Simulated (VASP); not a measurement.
# Cr (Im-3m) in VASP: single point with LDA

Aim: the single point of Cr with LDA.

Everything below comes from runs of VASP 6.6.1. Logs are shortened: lines on timing, memory, paths and dates and some standing lists are left out, and cuts for length are marked.

### 1 The cell of the first run

The structure is cubic, space group Im-3m (No. 229). Conventional cell: a = 2.969 Å, b = 2.969 Å, c = 2.969 Å, α = 90.00°, β = 90.00°, γ = 90.00°. Cr (site symmetry m-3m) has 14 Cr at 2.57 to 2.97 Å within 3.4 Å.

### 2 Single point, LDA, collinear spin, ferromagnetic start

INCAR

```
SYSTEM = Cr
  PREC = Accurate
  ENCUT = 500
  EDIFF = 1E-6
  ISMEAR = 1
  SIGMA = 0.1
  LREAL = .FALSE.
  LASPH = .TRUE.
  NELM = 200
  ALGO = Normal
  ISIF = 2
  LWAVE = .FALSE.
  LCHARG = .TRUE.
  ISPIN = 2
  MAGMOM = 2.1 2.1
  LORBIT = 11
  LMAXMIX = 4
  LELF = .TRUE.
  LVHAR = .TRUE.
  NBANDS = 23
  GGA_COMPAT = .FALSE.
```

KPOINTS

```
regular mesh
0
G
  9 9 9
  0 0 0
```

POSCAR

```
Cr
1.0
    2.9688993600      0.0000000000      0.0000000000
    0.0000000000      2.9688993600      0.0000000000
    0.0000000000      0.0000000000      2.9688993600
Cr
2
Direct
    0.0000000000      0.0000000000      0.0000000000
    0.5000000000      0.5000000000      0.5000000000
```

Potentials or basis: VASP PAW LDA potentials, release 64 (Cr_pv).

Command:

```bash
$ cat potpaw_LDA.64/Cr_pv/POTCAR > POTCAR
$ mpirun -np 1 vasp_std > vasp.out
```

OUTCAR:

```text
SYSTEM = Cr
   PREC = Accurate
   ENCUT = 500
   EDIFF = 1E-6
   ISMEAR = 1
   LREAL = .FALSE.
   LASPH = .TRUE.
   NELM = 200
   ISIF = 2
   ISPIN = 2
   LORBIT = 11

 ion  position               nearest neighbor table
   1  0.000  0.000  0.000-   2 2.57   2 2.57   2 2.57   2 2.57   2 2.57   2 2.57   2 2.57   2 2.57

   2  0.500  0.500  0.500-   1 2.57   1 2.57   1 2.57   1 2.57   1 2.57   1 2.57   1 2.57   1 2.57

  LATTYP: Found a simple cubic cell.
 ALAT       =     2.9688993600

  Lattice vectors:

 A1 = (   2.9688993600,   0.0000000000,   0.0000000000)
 A2 = (   0.0000000000,   2.9688993600,   0.0000000000)
 A3 = (   0.0000000000,   0.0000000000,   2.9688993600)

Analysis of symmetry for initial positions (statically):
=====================================================================
 Subroutine PRICEL returns following result:

  LATTYP: Found a body centered cubic cell.
 ALAT       =     2.9688993600

  Lattice vectors:

 A1 = (   1.4844496800,   1.4844496800,  -1.4844496800)
 A2 = (  -1.4844496800,   1.4844496800,   1.4844496800)
 A3 = (   1.4844496800,  -1.4844496800,   1.4844496800)

   2 primitive cells build up your supercell.

 Routine SETGRP: Setting up the symmetry group for a
 simple cubic supercell.

 Subroutine GETGRP returns: Found 48 space group operations
 (whereof 48 operations were pure point group operations)
 out of a pool of 48 trial point group operations.

The static configuration has the point symmetry O_h .

Analysis of symmetry for dynamics (positions and initial velocities):
=====================================================================
 Subroutine PRICEL returns following result:

  LATTYP: Found a body centered cubic cell.
 ALAT       =     2.9688993600

  Lattice vectors:

 A1 = (   1.4844496800,   1.4844496800,  -1.4844496800)
 A2 = (  -1.4844496800,   1.4844496800,   1.4844496800)
 A3 = (   1.4844496800,  -1.4844496800,   1.4844496800)

   2 primitive cells build up your supercell.

 Routine SETGRP: Setting up the symmetry group for a
 simple cubic supercell.

 Subroutine GETGRP returns: Found 48 space group operations
 (whereof 48 operations were pure point group operations)
 out of a pool of 48 trial point group operations.

The dynamic configuration has the point symmetry O_h .

Analysis of structural, dynamic, and magnetic symmetry:
=====================================================================
 Subroutine PRICEL returns following result:

  LATTYP: Found a body centered cubic cell.
 ALAT       =     2.9688993600

  Lattice vectors:

 A1 = (   1.4844496800,   1.4844496800,  -1.4844496800)
 A2 = (  -1.4844496800,   1.4844496800,   1.4844496800)
 A3 = (   1.4844496800,  -1.4844496800,   1.4844496800)

   2 primitive cells build up your supercell.

 Routine SETGRP: Setting up the symmetry group for a
 simple cubic supercell.

 Subroutine GETGRP returns: Found 48 space group operations
 (whereof 48 operations were pure point group operations)
 out of a pool of 48 trial point group operations.

The overall configuration has the point symmetry O_h .

 Subroutine INISYM returns: Found 48 space group operations
 (whereof 48 operations are pure point group operations),
 and found     2 'primitive' translations

----------------------------------------------------------------------------------------

                                     Primitive cell

  volume of cell :      13.0845

  direct lattice vectors                    reciprocal lattice vectors
     1.484449680  1.484449680 -1.484449680     0.336825159  0.336825159  0.000000000
    -1.484449680  1.484449680  1.484449680    -0.000000000  0.336825159  0.336825159
     1.484449680 -1.484449680  1.484449680     0.336825159  0.000000000  0.336825159

  length of vectors
     2.571142267  2.571142267  2.571142267     0.476342708  0.476342708  0.476342708

  position of ions in fractional coordinates (direct lattice)
     0.000000000  0.000000000  0.000000000

  ion indices of the primitive-cell ions
   primitive index   ion index
                 1           1

----------------------------------------------------------------------------------------

 KPOINTS: regular mesh

Automatic generation of k-mesh.
 Grid dimensions read from file:
 generate k-points for:    9    9    9

 Generating k-lattice:

  Cartesian coordinates                     Fractional coordinates (reciprocal lattice)
     0.037425018  0.000000000  0.000000000     0.111111111  0.000000000  0.000000000
     0.000000000  0.037425018  0.000000000     0.000000000  0.111111111  0.000000000
     0.000000000  0.000000000  0.037425018     0.000000000  0.000000000  0.111111111

  Length of vectors
     0.037425018  0.037425018  0.037425018

  Shift w.r.t. Gamma in fractional coordinates (k-lattice)
     0.000000000  0.000000000  0.000000000

 Subroutine IBZKPT returns following result:
 ===========================================

 Found     35 irreducible k-points:

 Following reciprocal coordinates:
            Coordinates               Weight
  0.000000  0.000000  0.000000      1.000000
  0.111111  0.000000  0.000000      6.000000
  0.222222  0.000000  0.000000      6.000000
  0.333333  0.000000  0.000000      6.000000
  0.444444  0.000000  0.000000      6.000000
  0.111111  0.111111  0.000000     12.000000
[... 16 lines left out ...]
  0.333333  0.333333  0.111111     24.000000
  0.444444  0.333333  0.111111     48.000000
 [... further k-points ...]
   k-points           NKPTS =     35   k-points in BZ     NKDIM =     35   number of bands    NBANDS=     23
   number of dos      NEDOS =    301   number of ions     NIONS =      2
   total plane-waves  NPLWV =  13824
   dimension x,y,z NGX =    24 NGY =   24 NGZ =   24
   dimension x,y,z NGXF=    48 NGYF=   48 NGZF=   48
   ions per type =               2
   NGX,Y,Z   is equivalent  to a cutoff of  13.44, 13.44, 13.44 a.u.
   NGXF,Y,Z  is equivalent  to a cutoff of  26.88, 26.88, 26.88 a.u.
 SYSTEM =  Cr
   PREC   = accura    normal or accurate (medium, high low for compatibility)
   ISTART =      0    job   : 0-new  1-cont  2-samecut
   ICHARG =      2    charge: 1-file 2-atom 10-const
   ISPIN  =      2    spin polarized calculation?
   LNONCOLLINEAR =      F non collinear calculations
   LSORBIT =      F    spin-orbit coupling
   LASPH  =      T    aspherical Exc in radial PAW
   ENCUT  =  500.0 eV  36.75 Ry    6.06 a.u.   5.41  5.41  5.41*2*pi/ulx,y,z
   NELM   =    200;   NELMIN=  2; NELMDL= -5     # of ELM steps
   EDIFF  = 0.1E-05   stopping-criterion for ELM
   LREAL  =      F    real-space projection
   EDIFFG = 0.1E-04   stopping-criterion for IOM
   NSW    =      0    number of steps for IOM
   IBRION =     -1    ionic relax: 0-MD 1-quasi-New 2-CG
   NFREE  =      0    steps in history (QN), initial steepest desc. (CG)
   ISIF   =      2    stress and relaxation
   ISYM   =      2    0-nonsym 1-usesym 2-fastsym
   POTIM  = 0.5000    time-step for ionic-motion
   TEBEG  =    0.0;   TEEND  =   0.0 temperature during run
   PSTRESS=    0.0 pullay stress
   NELECT =      24.0000    total number of electrons
   NUPDOWN=      -1.0000    fix difference up-down
   EMIN   =  10.00;   EMAX   =-10.00  energy-range for DOS
   EFERMI =   0.00;   METHOD = LEGACY
   ISMEAR =     1;   SIGMA  =   0.10  broadening in eV -4-tet -1-fermi 0-gaus
   EFERMI_NEDOS =   21; number of points for ismear=-14 and -15
   IALGO  =     38    algorithm
   IMIX   =      4    mixing-type and parameters
     AMIX     =   0.40;   BMIX     =  1.00
     AMIX_MAG =   1.60;   BMIX_MAG =  1.00
  volume/ion in A,a.u.               =      13.08        88.30
  Fermi-wavevector in a.u.,A,eV,Ry     =   1.590559  3.005721 34.421077  2.529878
  Thomas-Fermi vector in A             =   2.689235
   LORBIT       =     11    0 simple, 1 ext, 2 COOP (PROOUT), +10 PAW based schemes
   GGA     = CA    functional components
   LHFCALC =     F    Hartree Fock is set to
   AEXX    =    0.0000 exact exchange contribution
   IVDW    =     0    specifies the selected vdW correction
   LEPSILON=     F    determine dielectric tensor
   LRPA    =     F    only Hartree local field effects (RPA)
 spin polarized calculation
 Methfessel and Paxton  Order N= 1 SIGMA  =   0.10
  energy-cutoff  :      500.00
  volume of cell :       26.17
 maximum number of plane-waves:       691
 NGX is ok and might be reduce to    24

 number of electron      24.0000016 magnetization       0.0029778

 number of electron      24.0000016 magnetization      -0.0008359

 Free energy of the ion-electron system (eV)
  ---------------------------------------------------
  ext. energy  EPLUGINS =         0.00000000
  ---------------------------------------------------
  free energy    TOTEN  =       -20.62147895 eV

  energy without entropy =      -20.61944826  energy(sigma->0) =      -20.62080205

 E-fermi :   9.0948     XC(G=0): -13.2853

 val. band max:        9.0768193639   @ k =   0.3333   0.1111   0.0000
 cond. band min:       9.0965651875   @ k =   0.4444   0.4444   0.1111
 fundamental gap:      0.0197458236
 Fermi energy:         9.0948043585

 spin component 1

 k-point     1 :       0.0000    0.0000    0.0000
  band No.  band energies     occupation
      1     -33.8296      1.00000
      2     -33.8296      1.00000
      3     -33.8296      1.00000
      4     -33.3867      1.00000
      5     -33.3867      1.00000
      6     -33.3867      1.00000
[... 613 lines left out ...]
     22      19.6813      0.00000
     23      23.4701      0.00000

 [... further k-points ...]

 spin component 2

 k-point     1 :       0.0000    0.0000    0.0000
  band No.  band energies     occupation
      1     -33.8300      1.00000
      2     -33.8300      1.00000
      3     -33.8300      1.00000
      4     -33.3871      1.00000
      5     -33.3871      1.00000
      6     -33.3871      1.00000
[... 613 lines left out ...]
     22      19.6811      0.00000
     23      23.4699      0.00000

 [... further k-points ...]
[... 5 lines left out ...]
  --------------------------------------------------------------------------------------
  -------------------------------------------------------------------------------------
  Total       -6.2131768     -6.2131768     -6.2131768     -0.0000000      0.0000000      0.0000000
  in kB     -380.3976837   -380.3976837   -380.3976837     -0.0000000      0.0000000      0.0000000
  external PRESSURE =    -380.3976837 kB  Pullay stress =       0.0000000 kB

 VOLUME and BASIS-vectors are now :
 -----------------------------------------------------------------------------
  energy-cutoff  :      500.00
  volume of cell :       26.17
      direct lattice vectors                 reciprocal lattice vectors
     2.968899360  0.000000000  0.000000000     0.336825159  0.000000000  0.000000000
     0.000000000  2.968899360  0.000000000     0.000000000  0.336825159  0.000000000
     0.000000000  0.000000000  2.968899360     0.000000000  0.000000000  0.336825159

 POSITION                                       TOTAL-FORCE (eV/Angst)
 -----------------------------------------------------------------------------------
      0.00000      0.00000      0.00000         0.000000      0.000000      0.000000
      1.48445      1.48445      1.48445        -0.000000     -0.000000     -0.000000
 -----------------------------------------------------------------------------------
    total drift:                                0.000000      0.000000     -0.000000

  FREE ENERGIE OF THE ION-ELECTRON SYSTEM (eV)
  ---------------------------------------------------
  free  energy   TOTEN  =       -20.6214789468 eV

  energy  without entropy=      -20.6194482610  energy(sigma->0) =      -20.62080205

 total charge

# of ion       s       p       d       tot
------------------------------------------
    1        0.388   6.325   4.111  10.825
    2        0.388   6.325   4.111  10.825
--------------------------------------------------
tot          0.777  12.651   8.222  21.649

 magnetization (x)

# of ion       s       p       d       tot
------------------------------------------
    1       -0.000  -0.000  -0.000  -0.000
    2       -0.000  -0.000  -0.000  -0.000
--------------------------------------------------
tot         -0.000  -0.000  -0.000  -0.000
```

It took 23 s on 1 thread of Intel Xeon 8481C, shared host; peak memory 0.14 GiB.

What came out:

- Free energy: -20.6215 eV
- Pressure: -38.0 GPa
- Band gap on the k mesh: zero (filled and empty bands overlap)
- Net moment: 0.00 μB per cell
- Valence electrons inside the program's atomic spheres: Cr 10.82

Levels at points of the mesh, in eV from the Fermi level:
Spin up:
| k point | band 8 | band 9 | band 10 | band 11 | band 12 | band 13 | band 14 | band 15 | band 16 | band 17 |
| --- | --- | --- | --- | --- | --- | --- | --- | --- | --- | --- |
| (0.00, 0.00, 0.00) | -3.64 | -3.64 | -0.77 | -0.77 | -0.77 | 0.91 | 0.91 | 2.07 | 2.07 | 2.07 |
Spin down:
```
           k point  band 10  band 11  band 12  band 13  band 14  band 15
(0.00, 0.00, 0.00)    -0.77    -0.77    -0.77     0.91     0.91     2.07
```

Caveat: the cell stands under tension; an empty level that is flat over the whole mesh can mark a ghost state of the potentials, or a narrow d or f band; the moments typed at the start vanished in this run.
